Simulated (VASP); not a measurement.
# MoS2 (Cmcm) in VASP: further runs

The runs below take MoS2 through single point, with PBEsol.

All numbers are computed with VASP 6.6.1; they aren't measurements. Logs are shortened: lines on timing, memory, paths and dates and some standing lists are left out, and cuts for length are marked.

### 1 The cell of the first run

Symmetry: Cmcm, No. 63, orthorhombic system. The conventional cell has a = 3.283 Å, b = 5.196 Å, c = 12.579 Å, α = 90.00°, β = 90.00°, γ = 90.00°. Within 3.1 Å of Mo (site symmetry m2m) lie 6 S at 2.33 to 2.42 Å and 4 Mo at 3.07 Å. S (site symmetry m) has 3 Mo at 2.33 to 2.42 Å and 7 S at 3.07 to 3.28 Å within 3.3 Å.

### 2 Single point, PBEsol (strain +0.0450 x Voigt [1, -1, 0, 0, 0, 0])

INCAR

```
SYSTEM = MoS2
  PREC = Accurate
  ENCUT = 520
  EDIFF = 1E-6
  ISMEAR = 0
  SIGMA = 0.05
  LREAL = .False.
  LASPH = .True.
  NELM = 80
  ALGO = Normal
  ISIF = 2
  LWAVE = .False.
  LCHARG = .False.
  GGA = PS
  NBANDS = 35
```

KPOINTS

```
Automatic mesh
0
Gamma
  12 12 2
  0 0 0
```

POSCAR

```
MoS2
1.0
    3.2827966566      0.0000000000      0.0000000000
   -1.6413983283      2.5981348915      0.0000000000
    0.0000000000      0.0000000000     12.5788196111
Mo S
2 4
Direct
    0.3333333333      0.6666666667      0.2500000000
    0.6666666667      0.3333333333      0.7500000000
    0.3333333333      0.6666666667      0.6260538431
    0.6666666667      0.3333333333      0.1260538431
    0.3333333333      0.6666666667      0.8739461569
    0.6666666667      0.3333333333      0.3739461569
```

Potentials or basis: VASP PAW PBE potentials, release 64 (Mo_sv, S).

Started as:

```sh
$ cat potpaw_PBE.64/Mo_sv/POTCAR potpaw_PBE.64/S/POTCAR > POTCAR
$ mpirun -np 1 vasp_std > vasp.out
```

OUTCAR:

```text
SYSTEM = MoS2
   PREC = Accurate
   ENCUT = 520
   EDIFF = 1E-6
   ISMEAR = 0
   LREAL = .False.
   LASPH = .True.
   NELM = 80
   ISIF = 2
   GGA = PS

 ion  position               nearest neighbor table
   1  0.333  0.667  0.250-   4 2.33   6 2.33   4 2.42   6 2.42   4 2.42   6 2.42
   2  0.667  0.333  0.750-   3 2.33   5 2.33   3 2.42   5 2.42   3 2.42   5 2.42
   3  0.333  0.667  0.626-   2 2.33   2 2.42   2 2.42
   4  0.667  0.333  0.126-   1 2.33   1 2.42   1 2.42
   5  0.333  0.667  0.874-   2 2.33   2 2.42   2 2.42
   6  0.667  0.333  0.374-   1 2.33   1 2.42   1 2.42

  Warning from LATTYP: Monoclinic adjustment (A1->A3, A2->A1, A3->A2)!
  LATTYP: Found a base centered orthorhombic cell.
 ALAT       =     3.2827966566
 B/A-ratio  =     1.5828789677
 C/A-ratio  =     3.8317388882

  Lattice vectors:

 A1 = (   1.6413983283,  -2.5981348915,   0.0000000000)
 A2 = (   1.6413983283,   2.5981348915,   0.0000000000)
 A3 = (   0.0000000000,   0.0000000000,  12.5788196111)

Analysis of symmetry for initial positions (statically):
=====================================================================
 Subroutine PRICEL returns:
 Original cell was already a primitive cell.

 Routine SETGRP: Setting up the symmetry group for a
 base centered orthorhombic supercell.

 Subroutine GETGRP returns: Found  8 space group operations
 (whereof  4 operations were pure point group operations)
 out of a pool of  8 trial point group operations.

The static configuration has the point symmetry C_2h.
 The point group associated with its full space group is D_2h.

Analysis of symmetry for dynamics (positions and initial velocities):
=====================================================================
 Subroutine PRICEL returns:
 Original cell was already a primitive cell.

 Routine SETGRP: Setting up the symmetry group for a
 base centered orthorhombic supercell.

 Subroutine GETGRP returns: Found  8 space group operations
 (whereof  4 operations were pure point group operations)
 out of a pool of  8 trial point group operations.

The dynamic configuration has the point symmetry C_2h.
 The point group associated with its full space group is D_2h.

 Subroutine INISYM returns: Found  8 space group operations
 (whereof  4 operations are pure point group operations),
 and found     1 'primitive' translations

----------------------------------------------------------------------------------------

                                     Primitive cell

  volume of cell :     107.2866

  direct lattice vectors                    reciprocal lattice vectors
     3.282796657  0.000000000  0.000000000     0.304618319  0.192445743  0.000000000
    -1.641398328  2.598134891  0.000000000     0.000000000  0.384891486  0.000000000
     0.000000000  0.000000000 12.578819611     0.000000000  0.000000000  0.079498715

  length of vectors
     3.282796657  3.073189449 12.578819611     0.360316090  0.384891486  0.079498715

  position of ions in fractional coordinates (direct lattice)
     0.333333333  0.666666667  0.250000000
     0.666666667  0.333333333  0.750000000
     0.333333333  0.666666667  0.626053843
     0.666666667  0.333333333  0.126053843
     0.333333333  0.666666667  0.873946157
     0.666666667  0.333333333  0.373946157

  ion indices of the primitive-cell ions
   primitive index   ion index
                 1           1
                 2           2
                 3           3
                 4           4
                 5           5
                 6           6

----------------------------------------------------------------------------------------

 KPOINTS: Automatic mesh

Automatic generation of k-mesh.
 Grid dimensions read from file:
 generate k-points for:   12   12    2

 Generating k-lattice:

  Cartesian coordinates                     Fractional coordinates (reciprocal lattice)
     0.025384860  0.016037145  0.000000000     0.083333333  0.000000000  0.000000000
     0.000000000  0.032074291  0.000000000     0.000000000  0.083333333  0.000000000
     0.000000000  0.000000000  0.039749358     0.000000000  0.000000000  0.500000000

  Length of vectors
     0.030026341  0.032074291  0.039749358

  Shift w.r.t. Gamma in fractional coordinates (k-lattice)
     0.000000000  0.000000000  0.000000000

 Subroutine IBZKPT returns following result:
 ===========================================

 Found     86 irreducible k-points:

 Following reciprocal coordinates:
            Coordinates               Weight
  0.000000  0.000000  0.000000      1.000000
  0.083333 -0.000000  0.000000      4.000000
  0.166667 -0.000000  0.000000      4.000000
  0.250000 -0.000000  0.000000      4.000000
  0.333333  0.000000  0.000000      4.000000
  0.416667 -0.000000  0.000000      4.000000
[... 16 lines left out ...]
  0.333333  0.166667  0.000000      4.000000
  0.416667  0.166667  0.000000      4.000000
 [... further k-points ...]
   k-points           NKPTS =     86   k-points in BZ     NKDIM =     86   number of bands    NBANDS=     35
   number of dos      NEDOS =    301   number of ions     NIONS =      6
   total plane-waves  NPLWV =  55296
   dimension x,y,z NGX =    24 NGY =   24 NGZ =   96
   dimension x,y,z NGXF=    48 NGYF=   48 NGZF=  192
   ions per type =               2   4
   NGX,Y,Z   is equivalent  to a cutoff of  12.15, 12.98, 12.69 a.u.
   NGXF,Y,Z  is equivalent  to a cutoff of  24.31, 25.97, 25.38 a.u.
 SYSTEM =  MoS2
   PREC   = accura    normal or accurate (medium, high low for compatibility)
   ISTART =      0    job   : 0-new  1-cont  2-samecut
   ICHARG =      2    charge: 1-file 2-atom 10-const
   ISPIN  =      1    spin polarized calculation?
   LNONCOLLINEAR =      F non collinear calculations
   LSORBIT =      F    spin-orbit coupling
   LASPH  =      T    aspherical Exc in radial PAW
   ENCUT  =  520.0 eV  38.22 Ry    6.18 a.u.   6.10  5.71 23.39*2*pi/ulx,y,z
   NELM   =     80;   NELMIN=  2; NELMDL= -5     # of ELM steps
   EDIFF  = 0.1E-05   stopping-criterion for ELM
   LREAL  =      F    real-space projection
   EDIFFG = 0.1E-04   stopping-criterion for IOM
   NSW    =      0    number of steps for IOM
   IBRION =     -1    ionic relax: 0-MD 1-quasi-New 2-CG
   NFREE  =      0    steps in history (QN), initial steepest desc. (CG)
   ISIF   =      2    stress and relaxation
   ISYM   =      2    0-nonsym 1-usesym 2-fastsym
   POTIM  = 0.5000    time-step for ionic-motion
   TEBEG  =    0.0;   TEEND  =   0.0 temperature during run
   PSTRESS=    0.0 pullay stress
   NELECT =      52.0000    total number of electrons
   NUPDOWN=      -1.0000    fix difference up-down
   EMIN   =  10.00;   EMAX   =-10.00  energy-range for DOS
   EFERMI =   0.00;   METHOD = LEGACY
   ISMEAR =     0;   SIGMA  =   0.05  broadening in eV -4-tet -1-fermi 0-gaus
   EFERMI_NEDOS =   21; number of points for ismear=-14 and -15
   IALGO  =     38    algorithm
   IMIX   =      4    mixing-type and parameters
     AMIX     =   0.40;   BMIX     =  1.00
     AMIX_MAG =   1.60;   BMIX_MAG =  1.00
  volume/ion in A,a.u.               =      17.88       120.67
  Fermi-wavevector in a.u.,A,eV,Ry     =   1.285960  2.430112 22.499857  1.653693
  Thomas-Fermi vector in A             =   2.418063
   LORBIT       =      0    0 simple, 1 ext, 2 COOP (PROOUT), +10 PAW based schemes
   GGA     = PS    functional components
   LHFCALC =     F    Hartree Fock is set to
   AEXX    =    0.0000 exact exchange contribution
   IVDW    =     0    specifies the selected vdW correction
   LEPSILON=     F    determine dielectric tensor
   LRPA    =     F    only Hartree local field effects (RPA)
 non-spin polarized calculation
 Gauss-broadening in eV      SIGMA  =   0.05
  energy-cutoff  :      520.00
  volume of cell :      107.29
 maximum number of plane-waves:      2908
   NGX = 13   NGY = 11   NGZ = 47

 number of electron      52.0000000 magnetization

 Free energy of the ion-electron system (eV)
  ---------------------------------------------------
  ext. energy  EPLUGINS =         0.00000000
  ---------------------------------------------------
  free energy    TOTEN  =       -46.66259664 eV

  energy without entropy =      -46.66259664  energy(sigma->0) =      -46.66259664

 E-fermi :   7.5511     XC(G=0): -10.9314

 val. band max:        7.2448092783   @ k =   0.0000   0.0000   0.0000
 cond. band min:       8.2800834538   @ k =  -0.3333   0.1667   0.0000
 fundamental gap:      1.0352741755
 Fermi energy:         7.5510835926

 k-point     1 :       0.0000    0.0000    0.0000
  band No.  band energies     occupation
      1     -53.9696      2.00000
      2     -53.9696      2.00000
      3     -28.1964      2.00000
      4     -28.1963      2.00000
      5     -27.9668      2.00000
      6     -27.9668      2.00000
[... 27 lines left out ...]
     34      10.2707      0.00000
     35      12.9829      0.00000

 k-point     2 :       0.0833   -0.0000    0.0000
  band No.  band energies     occupation
      1     -53.9668      2.00000
      2     -53.9668      2.00000
      3     -28.1908      2.00000
      4     -28.1908      2.00000
      5     -27.9869      2.00000
      6     -27.9869      2.00000
[... 27 lines left out ...]
     34      10.0919      0.00000
     35      13.4665      0.00000

 k-point     3 :       0.1667   -0.0000    0.0000
  band No.  band energies     occupation
      1     -53.9590      2.00000
      2     -53.9590      2.00000
      3     -28.1756      2.00000
      4     -28.1756      2.00000
      5     -28.0521      2.00000
      6     -28.0521      2.00000
[... 27 lines left out ...]
     34      10.4242      0.00000
     35      14.4581      0.00000

 k-point     4 :       0.2500   -0.0000    0.0000
  band No.  band energies     occupation
      1     -53.9483      2.00000
      2     -53.9483      2.00000
      3     -28.1548      2.00000
      4     -28.1548      2.00000
      5     -28.1524      2.00000
      6     -28.1524      2.00000
[... 27 lines left out ...]
     34      10.9119      0.00000
     35      14.8878      0.00000

 k-point     5 :       0.3333    0.0000    0.0000
  band No.  band energies     occupation
      1     -53.9376      2.00000
      2     -53.9376      2.00000
      3     -28.2560      2.00000
      4     -28.2560      2.00000
      5     -28.1339      2.00000
      6     -28.1339      2.00000
[... 638 lines left out ...]
 k-point    22 :       0.2500    0.1667    0.0000
  band No.  band energies     occupation
      1     -53.9279      2.00000
      2     -53.9279      2.00000
      3     -28.2738      2.00000
      4     -28.2738      2.00000
      5     -28.1177      2.00000
      6     -28.1177      2.00000
[... 27 lines left out ...]
     34      11.8056      0.00000
     35      14.2139      0.00000

 k-point    23 :       0.3333    0.1667    0.0000
  band No.  band energies     occupation
      1     -53.9227      2.00000
      2     -53.9227      2.00000
      3     -28.3210      2.00000
      4     -28.3210      2.00000
      5     -28.1067      2.00000
      6     -28.1067      2.00000
[... 27 lines left out ...]
     34      11.8781      0.00000
     35      13.3212      0.00000

 k-point    24 :       0.4167    0.1667    0.0000
  band No.  band energies     occupation
      1     -53.9223      2.00000
      2     -53.9223      2.00000
      3     -28.3228      2.00000
      4     -28.3228      2.00000
      5     -28.1050      2.00000
      6     -28.1050      2.00000
[... 27 lines left out ...]
     34      11.7884      0.00000
     35      13.1104      0.00000

 [... further k-points ...]

------------------------ aborting loop because EDIFF is reached ----------------------------------------

  FORCE on cell =-STRESS in cart. coord.  units (eV):
  Direction    XX          YY          ZZ          XY          YZ          ZX
  --------------------------------------------------------------------------------------
  -------------------------------------------------------------------------------------
  Total       -4.3516607      6.1436438      0.0468354      0.0000000     -0.0000000      0.0000000
  in kB      -64.9860352     91.7468245      0.6994225      0.0000000     -0.0000000      0.0000000
  external PRESSURE =       9.1534039 kB  Pullay stress =       0.0000000 kB

 VOLUME and BASIS-vectors are now :
 -----------------------------------------------------------------------------
  energy-cutoff  :      520.00
  volume of cell :      107.29
      direct lattice vectors                 reciprocal lattice vectors
     3.282796657  0.000000000  0.000000000     0.304618319  0.192445743  0.000000000
    -1.641398328  2.598134891  0.000000000     0.000000000  0.384891486  0.000000000
     0.000000000  0.000000000 12.578819611     0.000000000  0.000000000  0.079498715

 POSITION                                       TOTAL-FORCE (eV/Angst)
 -----------------------------------------------------------------------------------
     -0.00000      1.73209      3.14470         0.000000     -0.741049     -0.000000
      1.64140      0.86604      9.43411        -0.000000      0.741049     -0.000000
     -0.00000      1.73209      7.87502        -0.000000     -0.374538     -0.013805
      1.64140      0.86604      1.58561         0.000000      0.374538     -0.013805
     -0.00000      1.73209     10.99321        -0.000000     -0.374538      0.013805
      1.64140      0.86604      4.70380         0.000000      0.374538      0.013805
 -----------------------------------------------------------------------------------
    total drift:                                0.000000     -0.000000      0.000000

  FREE ENERGIE OF THE ION-ELECTRON SYSTEM (eV)
  ---------------------------------------------------
  free  energy   TOTEN  =       -46.6625966415 eV

  energy  without entropy=      -46.6625966415  energy(sigma->0) =      -46.66259664
```

Wall time 4.5 min (1 thread of Oxide Virtual Turin-like, shared host); peak memory 0.35 GiB.

What came out:

```
Free energy            : -46.6626 eV
Pressure               : 0.9 GPa
Largest force          : 0.741 eV/Å
Band gap on the k mesh : 1.04 eV (least direct gap 1.73 eV)
```

Forces on the atoms (eV/Å):
```
Mo   0.000 -0.741  0.000
Mo   0.000  0.741  0.000
S    0.000 -0.375 -0.014
S    0.000  0.375 -0.014
S    0.000 -0.375  0.014
S    0.000  0.375  0.014
```

Stress tensor (GPa, compression positive):
```
-6.50  0.00  0.00
 0.00  9.17  0.00
 0.00  0.00  0.07
```

Caveat: the cell differs from its parent crystal (strain +0.0450 x Voigt [1, -1, 0, 0, 0, 0]); the stress differs along the axes, from -6 to 9 GPa; the PAW data sets were made with another functional, which shifts forces and pressure a little; this functional lacks dispersion, which binds layers or chains, so the pressure and a relaxed spacing across them are unreliable. A k mesh can miss the band edges.

[end of part 1 of 2]
